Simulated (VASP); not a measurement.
# CsO in VASP: further runs

The runs below take CsO through single point, molecular dynamics, with LDA.

All numbers are computed with VASP 6.6.1; they aren't measurements. Logs are shortened: lines on timing, memory, paths and dates and some standing lists are left out, and cuts for length are marked.

## (1) The cell of the first run

The typed cell holds 4 atoms: a = 5.397 Å, b = 5.397 Å, c = 5.397 Å, α = 132.80°, β = 106.88°, γ = 91.73°.

## (2) Single point, LDA

Input file INCAR:

```
SYSTEM = CsO
  PREC = Accurate
  ENCUT = 520
  EDIFF = 1E-6
  ISMEAR = -1
  SIGMA = 0.08
  LREAL = .FALSE.
  LASPH = .TRUE.
  NELM = 80
  ALGO = Normal
  ISIF = 2
  LWAVE = .FALSE.
  LCHARG = .FALSE.
  GGA = CA
  NBANDS = 23
```

Input file KPOINTS:

```
Automatic mesh
0
G
  4 5 5
  0 0 0
```

Input file POSCAR:

```
CsO
1.0
   -2.1610000000      3.2150000000      3.7585000000
    2.1610000000     -3.2150000000      3.7585000000
    2.1610000000      3.2150000000     -3.7585000000
Cs O
2 2
Direct
    0.7500384908      0.7472186732     -0.0054282157
    0.2508478168      0.2531637126      0.0055818367
    0.6002346511     -0.0135918456      0.5980481534
    0.3924019221      0.0104152547      0.4006761630
```

Potentials or basis: VASP PAW LDA potentials, release 64 (Cs_sv, O).

Started as:

```console
cat potpaw_LDA.64/Cs_sv/POTCAR potpaw_LDA.64/O/POTCAR > POTCAR
mpirun -np 1 vasp_std > vasp.out
```

OUTCAR:

```text
SYSTEM = CsO
   PREC = Accurate
   ENCUT = 520
   EDIFF = 1E-6
   ISMEAR = -1
   LREAL = .FALSE.
   LASPH = .TRUE.
   NELM = 80
   ISIF = 2
   GGA = CA

 ion  position               nearest neighbor table
   1  0.750  0.747  0.995-
   2  0.251  0.253  0.006-
   3  0.600  0.986  0.598-   4 1.38
   4  0.392  0.010  0.401-   3 1.38

  LATTYP: Found a body centered orthorhombic cell.
 ALAT       =     4.3220000000
 B/A-ratio  =     1.4877371587
 C/A-ratio  =     1.7392410921

  Lattice vectors:

 A1 = (  -2.1610000000,   3.2150000000,   3.7585000000)
 A2 = (   2.1610000000,  -3.2150000000,   3.7585000000)
 A3 = (   2.1610000000,   3.2150000000,  -3.7585000000)

Analysis of symmetry for initial positions (statically):
=====================================================================
 Subroutine PRICEL returns:
 Original cell was already a primitive cell.

 Routine SETGRP: Setting up the symmetry group for a
 body centered orthorhombic supercell.

 Subroutine GETGRP returns: Found  1 space group operations
 (whereof  1 operations were pure point group operations)
 out of a pool of  8 trial point group operations.

The static configuration has the point symmetry C_1 .

Analysis of symmetry for dynamics (positions and initial velocities):
=====================================================================
 Subroutine PRICEL returns:
 Original cell was already a primitive cell.

 Routine SETGRP: Setting up the symmetry group for a
 body centered orthorhombic supercell.

 Subroutine GETGRP returns: Found  1 space group operations
 (whereof  1 operations were pure point group operations)
 out of a pool of  8 trial point group operations.

The dynamic configuration has the point symmetry C_1 .

 Subroutine INISYM returns: Found  1 space group operations
 (whereof  1 operations are pure point group operations),
 and found     1 'primitive' translations

----------------------------------------------------------------------------------------

                                     Primitive cell

  volume of cell :     104.4504

  direct lattice vectors                    reciprocal lattice vectors
    -2.161000000  3.215000000  3.758500000     0.000000000  0.155520995  0.133031795
     2.161000000 -3.215000000  3.758500000     0.231374364  0.000000000  0.133031795
     2.161000000  3.215000000 -3.758500000     0.231374364  0.155520995  0.000000000

  length of vectors
     5.397450162  5.397450162  5.397450162     0.204656391  0.266892403  0.278784641

  position of ions in fractional coordinates (direct lattice)
     0.750038491  0.747218673  0.994571784
     0.250847817  0.253163713  0.005581837
     0.600234651  0.986408154  0.598048153
     0.392401922  0.010415255  0.400676163

  ion indices of the primitive-cell ions
   primitive index   ion index
                 1           1
                 2           2
                 3           3
                 4           4

----------------------------------------------------------------------------------------

 KPOINTS: Automatic mesh

Automatic generation of k-mesh.
 Grid dimensions read from file:
 generate k-points for:    4    5    5

 Generating k-lattice:

  Cartesian coordinates                     Fractional coordinates (reciprocal lattice)
     0.000000000  0.038880249  0.033257949     0.250000000  0.000000000  0.000000000
     0.046274873  0.000000000  0.026606359     0.000000000  0.200000000 -0.000000000
     0.046274873  0.031104199  0.000000000     0.000000000 -0.000000000  0.200000000

  Length of vectors
     0.051164098  0.053378481  0.055756928

  Shift w.r.t. Gamma in fractional coordinates (k-lattice)
     0.000000000  0.000000000  0.000000000

 -----------------------------------------------------------------------------
|                                                                             |
|           W    W    AA    RRRRR   N    N  II  N    N   GGGG   !!!           |
|           W    W   A  A   R    R  NN   N  II  NN   N  G    G  !!!           |
|           W    W  A    A  R    R  N N  N  II  N N  N  G       !!!           |
|           W WW W  AAAAAA  RRRRR   N  N N  II  N  N N  G  GGG   !            |
|           WW  WW  A    A  R   R   N   NN  II  N   NN  G    G                |
|           W    W  A    A  R    R  N    N  II  N    N   GGGG   !!!           |
|                                                                             |
|     Your reciprocal lattice and k-lattice belong to different lattice       |
|     classes:                                                                |
|                                                                             |
|        The reciprocal lattice is face-centered orthorhombic,                |
|        whereas your k-lattice is triclinic.                                 |
|                                                                             |
|     Results are often still useful ...                                      |
|                                                                             |
 -----------------------------------------------------------------------------

 WARNING: IBZKPT: internal override: KBLOWUP is changed to .FALSE.
      ... skipping the blow-up phase ...

 Subroutine IBZKPT returns following result:
 ===========================================

 Found     51 irreducible k-points:

 Following reciprocal coordinates:
            Coordinates               Weight
  0.000000  0.000000  0.000000      1.000000
  0.250000  0.000000  0.000000      2.000000
  0.500000  0.000000  0.000000      1.000000
 -0.000000  0.200000  0.000000      2.000000
  0.250000  0.200000 -0.000000      2.000000
  0.500000  0.200000 -0.000000      2.000000
[... 16 lines left out ...]
 -0.250000  0.400000  0.200000      2.000000
 -0.000000 -0.400000  0.200000      2.000000
 [... further k-points ...]
   k-points           NKPTS =     51   k-points in BZ     NKDIM =     51   number of bands    NBANDS=     23
   number of dos      NEDOS =    301   number of ions     NIONS =      4
   total plane-waves  NPLWV =  64000
   dimension x,y,z NGX =    40 NGY =   40 NGZ =   40
   dimension x,y,z NGXF=    80 NGYF=   80 NGZF=   80
   ions per type =               2   2
   NGX,Y,Z   is equivalent  to a cutoff of  12.32, 12.32, 12.32 a.u.
   NGXF,Y,Z  is equivalent  to a cutoff of  24.64, 24.64, 24.64 a.u.
 SYSTEM =  CsO
   PREC   = accura    normal or accurate (medium, high low for compatibility)
   ISTART =      0    job   : 0-new  1-cont  2-samecut
   ICHARG =      2    charge: 1-file 2-atom 10-const
   ISPIN  =      1    spin polarized calculation?
   LNONCOLLINEAR =      F non collinear calculations
   LSORBIT =      F    spin-orbit coupling
   LASPH  =      T    aspherical Exc in radial PAW
   ENCUT  =  520.0 eV  38.22 Ry    6.18 a.u.  10.04 10.04 10.04*2*pi/ulx,y,z
   NELM   =     80;   NELMIN=  2; NELMDL= -5     # of ELM steps
   EDIFF  = 0.1E-05   stopping-criterion for ELM
   LREAL  =      F    real-space projection
   EDIFFG = 0.1E-04   stopping-criterion for IOM
   NSW    =      0    number of steps for IOM
   IBRION =     -1    ionic relax: 0-MD 1-quasi-New 2-CG
   NFREE  =      0    steps in history (QN), initial steepest desc. (CG)
   ISIF   =      2    stress and relaxation
   ISYM   =      2    0-nonsym 1-usesym 2-fastsym
   POTIM  = 0.5000    time-step for ionic-motion
   TEBEG  =    0.0;   TEEND  =   0.0 temperature during run
   PSTRESS=    0.0 pullay stress
   NELECT =      30.0000    total number of electrons
   NUPDOWN=      -1.0000    fix difference up-down
   EMIN   =  10.00;   EMAX   =-10.00  energy-range for DOS
   EFERMI =   0.00;   METHOD = LEGACY
   ISMEAR =    -1;   SIGMA  =   0.08  broadening in eV -4-tet -1-fermi 0-gaus
   EFERMI_NEDOS =   21; number of points for ismear=-14 and -15
   IALGO  =     38    algorithm
   IMIX   =      4    mixing-type and parameters
     AMIX     =   0.40;   BMIX     =  1.00
     AMIX_MAG =   1.60;   BMIX_MAG =  1.00
  volume/ion in A,a.u.               =      26.11       176.22
  Fermi-wavevector in a.u.,A,eV,Ry     =   1.080136  2.041161 15.873836  1.166694
  Thomas-Fermi vector in A             =   2.216119
   LORBIT       =      0    0 simple, 1 ext, 2 COOP (PROOUT), +10 PAW based schemes
   GGA     = CA    functional components
   LHFCALC =     F    Hartree Fock is set to
   AEXX    =    0.0000 exact exchange contribution
   IVDW    =     0    specifies the selected vdW correction
   LEPSILON=     F    determine dielectric tensor
   LRPA    =     F    only Hartree local field effects (RPA)
 non-spin polarized calculation
  energy-cutoff  :      520.00
  volume of cell :      104.45
 maximum number of plane-waves:      2831
   NGX = 21   NGY = 21   NGZ = 21

 number of electron      30.0000000 magnetization

 Free energy of the ion-electron system (eV)
  ---------------------------------------------------
  ext. energy  EPLUGINS =         0.00000000
  ---------------------------------------------------
  free energy    TOTEN  =       -17.76814010 eV

  energy without entropy =      -17.76809904  energy(sigma->0) =      -17.76811957

 E-fermi :   3.3165     XC(G=0):  -8.8999

 val. band max:        2.7251135126   @ k =   0.0000   0.0000   0.0000
 cond. band min:       3.8709184628   @ k =   0.0000   0.0000   0.0000
 fundamental gap:      1.1458049502
 Fermi energy:         3.3164560811

 k-point     1 :       0.0000    0.0000    0.0000
  band No.  band energies     occupation
      1     -20.1802      2.00000
      2     -19.2466      2.00000
      3     -18.9489      2.00000
      4     -11.1675      2.00000
      5      -7.1137      2.00000
      6      -6.9127      2.00000
[... 15 lines left out ...]
     22       8.6858      0.00000
     23       9.3630      0.00000

 k-point     2 :       0.2500    0.0000    0.0000
  band No.  band energies     occupation
      1     -20.0928      2.00000
      2     -19.3505      2.00000
      3     -18.9491      2.00000
      4     -11.1943      2.00000
      5      -6.9444      2.00000
      6      -6.7216      2.00000
[... 15 lines left out ...]
     22       8.1644      0.00000
     23       9.4693      0.00000
[... 544 lines left out ...]
     22       8.3425      0.00000
     23       9.6644      0.00000

 k-point    24 :      -0.0000   -0.4000    0.2000
  band No.  band energies     occupation
      1     -19.9452      2.00000
      2     -19.3986      2.00000
      3     -19.0413      2.00000
      4     -11.2031      2.00000
      5      -6.9851      2.00000
      6      -6.6565      2.00000
[... 15 lines left out ...]
     22       8.5586      0.00000
     23       8.8798      0.00000

 [... further k-points ...]

------------------------ aborting loop because EDIFF is reached ----------------------------------------

  FORCE on cell =-STRESS in cart. coord.  units (eV):
  Direction    XX          YY          ZZ          XY          YZ          ZX
  --------------------------------------------------------------------------------------
  -------------------------------------------------------------------------------------
  Total       -1.7230314      2.0474452     -2.0525715     -0.0784191     -0.0077129      0.1002939
  in kB      -26.4297754     31.4059967    -31.4846301     -1.2028797     -0.1183086      1.5384198
  external PRESSURE =      -8.8361363 kB  Pullay stress =       0.0000000 kB

 VOLUME and BASIS-vectors are now :
 -----------------------------------------------------------------------------
  energy-cutoff  :      520.00
  volume of cell :      104.45
      direct lattice vectors                 reciprocal lattice vectors
    -2.161000000  3.215000000  3.758500000     0.000000000  0.155520995  0.133031795
     2.161000000 -3.215000000  3.758500000     0.231374364  0.000000000  0.133031795
     2.161000000  3.215000000 -3.758500000     0.231374364  0.155520995  0.000000000

 POSITION                                       TOTAL-FORCE (eV/Angst)
 -----------------------------------------------------------------------------------
      2.14318      3.20661      1.88934         0.040821      0.004868     -0.253640
      0.01707      0.01050      1.87335        -0.036469     -0.023466      0.208481
      2.12690      0.68118      3.71563        -0.013017      2.716965     -0.051872
      0.04039      2.51626      0.00805         0.008664     -2.698367      0.097030
 -----------------------------------------------------------------------------------
    total drift:                                0.000298      0.000128     -0.000161

  FREE ENERGIE OF THE ION-ELECTRON SYSTEM (eV)
  ---------------------------------------------------
  free  energy   TOTEN  =       -17.7681400977 eV

  energy  without entropy=      -17.7680990418  energy(sigma->0) =      -17.76811957
```

It took 86 s on 1 thread of AMD EPYC 9R45 (Zen 5), shared host; peak memory 0.22 GiB.

What came out:

```yaml
Free_energy: -17.7681 eV
Pressure: -0.9 GPa
Largest_force: 2.717 eV/Å
Band_gap_on_the_k_mesh: 1.15 eV
```

Forces in eV/Å, atoms in the order of the input:
```
Cs   0.041  0.005 -0.254
Cs  -0.036 -0.023  0.208
O   -0.013  2.717 -0.052
O    0.009 -2.698  0.097
```

Caveat: spin-orbit coupling is left out, which moves the levels of the heavy elements; an odd mesh through Γ misses points on the zone boundary, where band edges can lie; forces of over 1 eV/Å act on the atoms, so gaps and moduli don't describe the material at rest.

## (3) Single point, LDA

Input file INCAR:

```
PREC = Accurate
ENCUT = 520
EDIFF = 1E-6
ISMEAR = -1
SIGMA = 0.08
LREAL = False
LASPH = True
NELM = 80
ALGO = Normal
ISIF = 2
LWAVE = False
LCHARG = True
GGA = CA
LELF = True
LVHAR = True
NBANDS = 23
```

Input file KPOINTS:

```
Automatic mesh
0
Gamma
  4 5 5
```

Input file POSCAR:

```
CsO
1.0
   -2.1610000000      3.2150000000      3.7585000000
    2.1610000000     -3.2150000000      3.7585000000
    2.1610000000      3.2150000000     -3.7585000000
Cs O
2 2
Direct
    0.7498029438      0.7442236668     -0.0107886082
    0.2519091882      0.2565063203      0.0110798693
    0.5968065739     -0.0272264206      0.5929256369
    0.3889706954      0.0211625397      0.4046549858
```

Potentials or basis: VASP PAW LDA potentials, release 64 (Cs_sv, O).

Started as:

```console
cat potpaw_LDA.64/Cs_sv/POTCAR potpaw_LDA.64/O/POTCAR > POTCAR
mpirun -np 1 vasp_std > vasp.out
```

Wall time 86 s (1 thread of AMD EPYC 9R45 (Zen 5), shared host); peak memory 0.22 GiB.

Results (log left out):

| Quantity | Value |
| --- | --- |
| Free energy | -17.8478 eV |
| Pressure | -2.0 GPa |
| Largest force | 0.994 eV/Å |
| Band gap on the k mesh | 1.39 eV |

Forces in eV/Å, atoms in the order of the input:
```
Cs   0.090  0.020 -0.281
Cs  -0.095 -0.063  0.188
O    0.161  0.980  0.046
O   -0.156 -0.937  0.046
```

Stress tensor (GPa, compression positive):
```
-2.54  0.18  0.37
 0.18 -0.34  0.25
 0.37  0.25 -2.99
```

Levels at points of the mesh, in eV from the valence-band top:
```csv
k point,band 12,band 13,band 14,band 15,band 16,band 17,band 18,band 19
"(0.00, 0.00, 0.00)",-4.41,-4.30,-0.68,0.00,1.39,2.01,2.58,3.78
"(0.50, 0.00, 0.00)",-4.36,-4.20,-0.49,-0.41,2.19,3.35,4.06,4.70
```

Caveat: spin-orbit coupling is left out, which moves the levels of the heavy elements; an odd mesh through Γ misses points on the zone boundary, where band edges can lie.

## (4) Molecular dynamics, LDA

Input file INCAR:

```
PREC     = Accurate       # precision mode
ENCUT    = 520            # plane-wave cutoff, eV
EDIFF    = 1E-5           # SCF threshold, eV
ISMEAR   = -1             # smearing method
SIGMA    = 0.08           # smearing width, eV
LREAL    = F              # projectors in reciprocal space
LASPH    = T              # aspherical terms in the spheres
NELM     = 80             # most SCF steps
ALGO     = Normal         # electronic algorithm
ISIF     = 2              # what is computed and relaxed
LWAVE    = F              # write WAVECAR
LCHARG   = F              # write CHGCAR
IBRION   = 0              # ionic algorithm
NSW      = 15             # ionic steps
POTIM    = 2.0            # step
TEBEG    = 500.0        
TEEND    = 500.0        
ISYM     = 0            
NELMIN   = 4            
RANDOM_SEED= 666666 0 0   
MDALGO   = 1            
ANDERSEN_PROB= 0.0
```

KPOINTS is that of step 3.

Input file POSCAR:

```
CsO
1.0
   -2.1610000000      3.2150000000      3.7585000000
    2.1610000000     -3.2150000000      3.7585000000
    2.1610000000      3.2150000000     -3.7585000000
Cs O
2 2
Direct
    0.7500000000      0.7500000000      0.0000000000
    0.2500000000      0.2500000000      0.0000000000
    0.6200000000      0.0000000000      0.6200000000
    0.3800000000      0.0000000000      0.3800000000
```

Started as:

```console
cat potpaw_LDA.64/Cs_sv/POTCAR potpaw_LDA.64/O/POTCAR > POTCAR
mpirun -np 1 vasp_std > vasp.out
```

It took 6 min on 1 thread of AMD EPYC 9R45 (Zen 5), shared host; peak memory 0.31 GiB.

Step by step:
```tsv
step	potential energy change (eV)	largest force (eV/Å)	pressure (GPa)	volume (Å³)	temperature (K)
1	0.0000	1.1182	-3.45	104.45	533
2	-0.0244	0.7072	-3.15	104.45	594
3	-0.0371	0.2358	-2.74	104.45	626
4	-0.0315	0.5293	-2.22	104.45	611
5	-0.0070	1.2288	-1.74	104.45	549
6	0.0274	1.8506	-1.30	104.45	462
7	0.0559	2.2490	-1.01	104.45	392
8	0.0639	2.3129	-0.92	104.45	371
9	0.0494	2.0241	-1.02	104.45	407
10	0.0237	1.4825	-1.32	104.45	471
11	0.0033	0.8498	-1.71	104.45	522
12	-0.0003	0.4092	-2.08	104.45	531
13	0.0150	0.6413	-2.41	104.45	493
14	0.0438	1.0845	-2.66	104.45	420
15	0.0776	1.4190	-2.84	104.45	335
```

Caveat: spin-orbit coupling is left out, which moves the levels of the heavy elements.

## (5) The runs side by side

```csv
task,cell,gap on the mesh (eV),pressure (GPa),largest force (eV/Å)
single point,"as given, atomic positions A",1.15,-0.9,2.72
single point,"as given, atomic positions B",1.39,-2.0,0.99
molecular dynamics,"as given, atomic positions C",-,-,-
```

Alike in all rows: level LDA; potentials or basis VASP PAW LDA potentials, release 64 (Cs_sv, O); no spin polarisation; k mesh 4 × 5 × 5; cutoff (eV) 520; smearing fermi-dirac 0.08 eV.

Caveats: spin-orbit coupling is left out, which moves the levels of the heavy elements; an odd mesh through Γ misses points on the zone boundary, where band edges can lie (at least some runs); forces of over 1 eV/Å act on the atoms, so gaps and moduli don't describe the material at rest (at least some runs).

Absolute energies hang on the potentials; compare differences alone.
